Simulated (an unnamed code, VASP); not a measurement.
# One calculation of TeWO, two programs

```
CELL_PARAMETERS angstrom
3.20669 0.00000 0.00000
-1.60334 2.77707 0.00000
0.00000 0.00000 30.17072
ATOMIC_POSITIONS crystal
W 0.00000 0.00000 0.30966
O 0.33333 0.66667 0.34169
Te 0.66667 0.33333 0.24355
```

Alike in both runs: task single point; functional r2SCAN; k mesh 12 × 12 × 1; occupations fermi-dirac, width 0.02 eV; no spin polarisation.

```csv
,VASP,unnamed code
version,VASP 6.6.1,unnamed code
potentials or method,"VASP PAW PBE potentials, release 64 (W_sv, O, Te)","plane waves, PAW"
plane-wave cutoff (eV),520,500
valence electrons in the cell,26,36
```

```tsv
	VASP	unnamed code	unnamed code less VASP
rms of the force components (eV/Å)	0.056	0.000	-0.0554
```

VASP's potentials were made for PBE, not for r2SCAN. Atom by atom the forces differ by 0.056 eV/Å (rms over components). The functional is the same, so the differences come from potentials, cutoffs and numerics. VASP's potentials hold 26 valence electrons a cell and the unnamed code's 36, so a difference there can come from the potentials and not from the codes.

Spin-orbit coupling is off throughout.

Cost of the runs:

|  | VASP | unnamed code |
| --- | --- | --- |
| wall time | not given | 20 s |
| run on | 1 core | 2 threads |
| processor | Intel Xeon 6975P-C (Granite Rapids) | Arm Neoverse V1 |
| launch command | `mpirun -np 1 vasp_std > vasp.out` | `dft run input.yaml --threads 2 --pin off --max-ram 2764MiB --backend cpu --events-out ev --progress --plain --runs-dir out` |

Each time is that of a single run on a shared host, so it is rough. A time includes anything else that the run computed. The unnamed code was a development build.
